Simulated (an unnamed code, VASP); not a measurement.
**Cd: VASP beside the unnamed code**

```
Cd
1.0
     1.52570    0.88086    5.98828
    -1.52570    0.88086    5.98828
     0.00000   -1.76173    5.98828
Cd
2
Direct
  0.08728 0.08728 0.08728
  0.91272 0.91272 0.91272
```

Alike in both runs: functional PBE; k mesh 21 × 21 × 21; occupations gaussian, width 0.1 eV; no spin polarisation.

The unnamed code relaxed the structure, and its values are those at the end. VASP's run is a single point on that final structure, the one shown.

|  | VASP | unnamed code |
| --- | --- | --- |
| version | VASP 6.6.1 | unnamed code |
| potentials or method | VASP PAW PBE potentials, release 64 (Cd) | scalar-relativistic, plane waves, PAW |
| plane-wave cutoff (eV) | 520 | 420 |
| valence electrons in the cell | 24 | 40 |

VASP gave:

- gap on the k mesh at the Fermi level (eV): none
- pressure (GPa): 0.2

Task: What did the unnamed code give for the same quantities?

Result: gap on the k mesh at the Fermi level (eV): none; pressure (GPa): 0.0.

A gap of «none» marks a metal or a gap that the smearing closes. With one functional, cell and mesh, what is left measures potentials, basis and numerics. VASP's potentials hold 24 valence electrons a cell and the unnamed code's 40, so a difference there can come from the potentials and not from the codes.
